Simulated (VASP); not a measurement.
# GaCo (Pm-3m) in VASP: single point with PBE

Aim: the single point of GaCo with PBE.

Everything below comes from runs of VASP 6.6.1. Logs are shortened: lines on timing, memory, paths and dates and some standing lists are left out, and cuts for length are marked.

**1. The cell of the first run**

It takes space group Pm-3m (No. 221, cubic). The conventional cell has a = 2.883 Å, b = 2.883 Å, c = 2.883 Å, α = 90.00°, β = 90.00°, γ = 90.00°. Ga (site symmetry m-3m) has 8 Co at 2.50 Å and 6 Ga at 2.88 Å within 3.3 Å. Within 3.3 Å of Co (site symmetry m-3m) lie 8 Ga at 2.50 Å and 6 Co at 2.88 Å.

**2. Single point, PBE, collinear spin, ferromagnetic start**

INCAR

```
  ALGO = Normal
  EDIFF = 1E-6
  ENCUT = 600
  GGA = PE
  GGA_COMPAT = F
  ISIF = 2
  ISMEAR = 0
  ISPIN = 2
  LASPH = T
  LCHARG = T
  LELF = T
  LMAXMIX = 4
  LORBIT = 11
  LREAL = F
  LVHAR = T
  LWAVE = F
  MAGMOM = 0 1.5
  NBANDS = 22
  NELM = 200
  PREC = Accurate
  SIGMA = 0.05
```

KPOINTS

```
k-points
0
Gamma
  12 12 12
```

POSCAR

```
GaCo
1.0
    2.8831002815      0.0000000000      0.0000000000
    0.0000000000      2.8831002815      0.0000000000
    0.0000000000      0.0000000000      2.8831002815
Ga Co
1 1
Direct
    0.5000000000      0.5000000000      0.5000000000
    0.0000000000      0.0000000000      0.0000000000
```

Potentials or basis: VASP PAW PBE potentials, release 64 (Ga_d, Co).

The run is started by

```bash
> cat potpaw_PBE.64/Ga_d/POTCAR potpaw_PBE.64/Co/POTCAR > POTCAR
> mpirun -np 1 vasp_std > vasp.out
```

OUTCAR:

```text
EDIFF = 1E-6
   ENCUT = 600
   GGA = PE
   ISIF = 2
   ISMEAR = 0
   ISPIN = 2
   LASPH = T
   LORBIT = 11
   LREAL = F
   NELM = 200
   PREC = Accurate

 ion  position               nearest neighbor table
   1  0.500  0.500  0.500-   2 2.50   2 2.50   2 2.50   2 2.50   2 2.50   2 2.50   2 2.50   2 2.50

   2  0.000  0.000  0.000-   1 2.50   1 2.50   1 2.50   1 2.50   1 2.50   1 2.50   1 2.50   1 2.50

  LATTYP: Found a simple cubic cell.
 ALAT       =     2.8831002815

  Lattice vectors:

 A1 = (   2.8831002815,   0.0000000000,   0.0000000000)
 A2 = (   0.0000000000,   2.8831002815,   0.0000000000)
 A3 = (   0.0000000000,   0.0000000000,   2.8831002815)

Analysis of symmetry for initial positions (statically):
=====================================================================
 Subroutine PRICEL returns:
 Original cell was already a primitive cell.

 Routine SETGRP: Setting up the symmetry group for a
 simple cubic supercell.

 Subroutine GETGRP returns: Found 48 space group operations
 (whereof 48 operations were pure point group operations)
 out of a pool of 48 trial point group operations.

The static configuration has the point symmetry O_h .

Analysis of symmetry for dynamics (positions and initial velocities):
=====================================================================
 Subroutine PRICEL returns:
 Original cell was already a primitive cell.

 Routine SETGRP: Setting up the symmetry group for a
 simple cubic supercell.

 Subroutine GETGRP returns: Found 48 space group operations
 (whereof 48 operations were pure point group operations)
 out of a pool of 48 trial point group operations.

The dynamic configuration has the point symmetry O_h .

Analysis of structural, dynamic, and magnetic symmetry:
=====================================================================
 Subroutine PRICEL returns:
 Original cell was already a primitive cell.

 Routine SETGRP: Setting up the symmetry group for a
 simple cubic supercell.

 Subroutine GETGRP returns: Found 48 space group operations
 (whereof 48 operations were pure point group operations)
 out of a pool of 48 trial point group operations.

The overall configuration has the point symmetry O_h .

 Subroutine INISYM returns: Found 48 space group operations
 (whereof 48 operations are pure point group operations),
 and found     1 'primitive' translations

----------------------------------------------------------------------------------------

                                     Primitive cell

  volume of cell :      23.9651

  direct lattice vectors                    reciprocal lattice vectors
     2.883100281  0.000000000  0.000000000     0.346848844  0.000000000  0.000000000
     0.000000000  2.883100281  0.000000000     0.000000000  0.346848844  0.000000000
     0.000000000  0.000000000  2.883100281     0.000000000  0.000000000  0.346848844

  length of vectors
     2.883100281  2.883100281  2.883100281     0.346848844  0.346848844  0.346848844

  position of ions in fractional coordinates (direct lattice)
     0.500000000  0.500000000  0.500000000
     0.000000000  0.000000000  0.000000000

  ion indices of the primitive-cell ions
   primitive index   ion index
                 1           1
                 2           2

----------------------------------------------------------------------------------------

 KPOINTS: k-points

Automatic generation of k-mesh.
 Grid dimensions read from file:
 generate k-points for:   12   12   12

 Generating k-lattice:

  Cartesian coordinates                     Fractional coordinates (reciprocal lattice)
     0.028904070  0.000000000  0.000000000     0.083333333  0.000000000  0.000000000
     0.000000000  0.028904070  0.000000000     0.000000000  0.083333333  0.000000000
     0.000000000  0.000000000  0.028904070     0.000000000  0.000000000  0.083333333

  Length of vectors
     0.028904070  0.028904070  0.028904070

  Shift w.r.t. Gamma in fractional coordinates (k-lattice)
     0.000000000  0.000000000  0.000000000

 Subroutine IBZKPT returns following result:
 ===========================================

 Found     84 irreducible k-points:

 Following reciprocal coordinates:
            Coordinates               Weight
  0.000000  0.000000  0.000000      1.000000
  0.083333  0.000000  0.000000      6.000000
  0.166667  0.000000  0.000000      6.000000
  0.250000  0.000000  0.000000      6.000000
  0.333333  0.000000  0.000000      6.000000
  0.416667  0.000000  0.000000      6.000000
[... 16 lines left out ...]
  0.333333  0.333333  0.000000     12.000000
  0.416667  0.333333  0.000000     24.000000
 [... further k-points ...]
   k-points           NKPTS =     84   k-points in BZ     NKDIM =     84   number of bands    NBANDS=     22
   number of dos      NEDOS =    301   number of ions     NIONS =      2
   total plane-waves  NPLWV =  13824
   dimension x,y,z NGX =    24 NGY =   24 NGZ =   24
   dimension x,y,z NGXF=    48 NGYF=   48 NGZF=   48
   ions per type =               1   1
   NGX,Y,Z   is equivalent  to a cutoff of  13.84, 13.84, 13.84 a.u.
   NGXF,Y,Z  is equivalent  to a cutoff of  27.68, 27.68, 27.68 a.u.
 SYSTEM =  unknown system
   PREC   = accura    normal or accurate (medium, high low for compatibility)
   ISTART =      0    job   : 0-new  1-cont  2-samecut
   ICHARG =      2    charge: 1-file 2-atom 10-const
   ISPIN  =      2    spin polarized calculation?
   LNONCOLLINEAR =      F non collinear calculations
   LSORBIT =      F    spin-orbit coupling
   LASPH  =      T    aspherical Exc in radial PAW
   ENCUT  =  600.0 eV  44.10 Ry    6.64 a.u.   5.76  5.76  5.76*2*pi/ulx,y,z
   NELM   =    200;   NELMIN=  2; NELMDL= -5     # of ELM steps
   EDIFF  = 0.1E-05   stopping-criterion for ELM
   LREAL  =      F    real-space projection
   EDIFFG = 0.1E-04   stopping-criterion for IOM
   NSW    =      0    number of steps for IOM
   IBRION =     -1    ionic relax: 0-MD 1-quasi-New 2-CG
   NFREE  =      0    steps in history (QN), initial steepest desc. (CG)
   ISIF   =      2    stress and relaxation
   ISYM   =      2    0-nonsym 1-usesym 2-fastsym
   POTIM  = 0.5000    time-step for ionic-motion
   TEBEG  =    0.0;   TEEND  =   0.0 temperature during run
   PSTRESS=    0.0 pullay stress
   NELECT =      22.0000    total number of electrons
   NUPDOWN=      -1.0000    fix difference up-down
   EMIN   =  10.00;   EMAX   =-10.00  energy-range for DOS
   EFERMI =   0.00;   METHOD = LEGACY
   ISMEAR =     0;   SIGMA  =   0.05  broadening in eV -4-tet -1-fermi 0-gaus
   EFERMI_NEDOS =   21; number of points for ismear=-14 and -15
   IALGO  =     38    algorithm
   IMIX   =      4    mixing-type and parameters
     AMIX     =   0.40;   BMIX     =  1.00
     AMIX_MAG =   1.60;   BMIX_MAG =  1.00
  volume/ion in A,a.u.               =      11.98        80.86
  Fermi-wavevector in a.u.,A,eV,Ry     =   1.591070  3.006686 34.443203  2.531504
  Thomas-Fermi vector in A             =   2.689667
   LORBIT       =     11    0 simple, 1 ext, 2 COOP (PROOUT), +10 PAW based schemes
   GGA     = PE    functional components
   LHFCALC =     F    Hartree Fock is set to
   AEXX    =    0.0000 exact exchange contribution
   IVDW    =     0    specifies the selected vdW correction
   LEPSILON=     F    determine dielectric tensor
   LRPA    =     F    only Hartree local field effects (RPA)
 spin polarized calculation
 Gauss-broadening in eV      SIGMA  =   0.05
  energy-cutoff  :      600.00
  volume of cell :       23.97
 maximum number of plane-waves:       840
 NGX is ok and might be reduce to    24

 number of electron      22.0000019 magnetization       0.0636812

 Free energy of the ion-electron system (eV)
  ---------------------------------------------------
  ext. energy  EPLUGINS =         0.00000000
  ---------------------------------------------------
  free energy    TOTEN  =       -10.48012144 eV

  energy without entropy =      -10.47871614  energy(sigma->0) =      -10.47941879

 E-fermi :   9.7319     XC(G=0): -13.1589

 val. band max:        9.7087926663   @ k =   0.5000   0.2500   0.0000
 cond. band min:       9.7413028725   @ k =   0.5000   0.3333   0.0000
 fundamental gap:      0.0325102062
 Fermi energy:         9.7318696126

 spin component 1

 k-point     1 :       0.0000    0.0000    0.0000
  band No.  band energies     occupation
      1      -5.4500      1.00000
      2      -5.4500      1.00000
      3      -5.1087      1.00000
      4      -5.1087      1.00000
      5      -5.1087      1.00000
      6      -2.3142      1.00000
[... 14 lines left out ...]
     21      34.9135      0.00000
     22      34.9135      0.00000

 k-point     2 :       0.0833    0.0000    0.0000
  band No.  band energies     occupation
      1      -5.4464      1.00000
      2      -5.4319      1.00000
      3      -5.1152      1.00000
      4      -5.1152      1.00000
      5      -5.1072      1.00000
      6      -2.1835      1.00000
[... 14 lines left out ...]
     21      33.4019      0.00000
     22      33.9692      0.00000

 k-point     3 :       0.1667    0.0000    0.0000
  band No.  band energies     occupation
      1      -5.4366      1.00000
      2      -5.3837      1.00000
      3      -5.1332      1.00000
      4      -5.1332      1.00000
      5      -5.1031      1.00000
      6      -1.7910      1.00000
[... 14 lines left out ...]
     21      31.2740      0.00000
     22      34.1143      0.00000
[... 476 lines left out ...]
 k-point    23 :       0.3333    0.3333    0.0000
  band No.  band energies     occupation
      1      -5.3382      1.00000
      2      -5.3257      1.00000
      3      -5.1916      1.00000
      4      -5.1800      1.00000
      5      -5.0907      1.00000
      6       1.5887      1.00000
[... 14 lines left out ...]
     21      32.4228      0.00000
     22      34.1245      0.00000

 k-point    24 :       0.4167    0.3333    0.0000
  band No.  band energies     occupation
      1      -5.3693      1.00000
      2      -5.3198      1.00000
      3      -5.2088      1.00000
      4      -5.1863      1.00000
      5      -5.0419      1.00000
      6       2.4529      1.00000
[... 14 lines left out ...]
     21      32.5511      0.00000
     22      34.0787      0.00000

 [... further k-points ...]

 spin component 2

 k-point     1 :       0.0000    0.0000    0.0000
  band No.  band energies     occupation
      1      -5.4513      1.00000
      2      -5.4513      1.00000
      3      -5.1099      1.00000
      4      -5.1099      1.00000
      5      -5.1099      1.00000
      6      -2.3195      1.00000
[... 14 lines left out ...]
     21      34.9259      0.00000
     22      34.9259      0.00000

 k-point     2 :       0.0833    0.0000    0.0000
  band No.  band energies     occupation
      1      -5.4477      1.00000
      2      -5.4332      1.00000
      3      -5.1165      1.00000
      4      -5.1165      1.00000
      5      -5.1084      1.00000
      6      -2.1888      1.00000
[... 14 lines left out ...]
     21      33.4105      0.00000
     22      33.9737      0.00000

 k-point     3 :       0.1667    0.0000    0.0000
  band No.  band energies     occupation
      1      -5.4379      1.00000
      2      -5.3849      1.00000
      3      -5.1344      1.00000
      4      -5.1344      1.00000
      5      -5.1044      1.00000
      6      -1.7963      1.00000
[... 14 lines left out ...]
     21      31.2810      0.00000
     22      34.1130      0.00000
[... 476 lines left out ...]
 k-point    23 :       0.3333    0.3333    0.0000
  band No.  band energies     occupation
      1      -5.3395      1.00000
      2      -5.3270      1.00000
      3      -5.1929      1.00000
      4      -5.1813      1.00000
      5      -5.0919      1.00000
      6       1.5844      1.00000
[... 14 lines left out ...]
     21      32.4177      0.00000
     22      34.1279      0.00000

 k-point    24 :       0.4167    0.3333    0.0000
  band No.  band energies     occupation
      1      -5.3707      1.00000
      2      -5.3211      1.00000
      3      -5.2101      1.00000
      4      -5.1876      1.00000
      5      -5.0431      1.00000
      6       2.4500      1.00000
[... 14 lines left out ...]
     21      32.5552      0.00000
     22      34.0771      0.00000

 [... further k-points ...]

------------------------ aborting loop because EDIFF is reached ----------------------------------------

  FORCE on cell =-STRESS in cart. coord.  units (eV):
  Direction    XX          YY          ZZ          XY          YZ          ZX
  --------------------------------------------------------------------------------------
  -------------------------------------------------------------------------------------
  Total       -0.0228875     -0.0228875     -0.0228875      0.0000000      0.0000000      0.0000000
  in kB       -1.5301352     -1.5301352     -1.5301352      0.0000000      0.0000000      0.0000000
  external PRESSURE =      -1.5301352 kB  Pullay stress =       0.0000000 kB

 VOLUME and BASIS-vectors are now :
 -----------------------------------------------------------------------------
  energy-cutoff  :      600.00
  volume of cell :       23.97
      direct lattice vectors                 reciprocal lattice vectors
     2.883100281  0.000000000  0.000000000     0.346848844  0.000000000  0.000000000
     0.000000000  2.883100281  0.000000000     0.000000000  0.346848844  0.000000000
     0.000000000  0.000000000  2.883100281     0.000000000  0.000000000  0.346848844

 POSITION                                       TOTAL-FORCE (eV/Angst)
 -----------------------------------------------------------------------------------
      1.44155      1.44155      1.44155         0.000000      0.000000      0.000000
      0.00000      0.00000      0.00000         0.000000      0.000000      0.000000
 -----------------------------------------------------------------------------------
    total drift:                                0.000000      0.000000     -0.000000

  FREE ENERGIE OF THE ION-ELECTRON SYSTEM (eV)
  ---------------------------------------------------
  free  energy   TOTEN  =       -10.4801214415 eV

  energy  without entropy=      -10.4787161418  energy(sigma->0) =      -10.47941879

 total charge

# of ion       s       p       d       tot
------------------------------------------
    1        0.846   0.881  10.050  11.778
    2        0.385   0.449   7.510   8.344
--------------------------------------------------
tot          1.231   1.330  17.560  20.122

 magnetization (x)

# of ion       s       p       d       tot
------------------------------------------
    1       -0.001  -0.002  -0.001  -0.004
    2        0.000  -0.001   0.072   0.071
--------------------------------------------------
tot         -0.001  -0.003   0.071   0.067
```

It took 71 s on 1 thread of Intel Xeon 8481C, shared host; peak memory 0.21 GiB.

Results:

| Quantity | Value |
| --- | --- |
| Free energy | -10.4801 eV |
| Pressure | -0.2 GPa |
| Net moment | 0.06 μB per cell |
| Site moments | Ga -0.00; Co +0.07 μB |
| Valence electrons inside the program's atomic spheres | Ga 11.78; Co 8.34 |
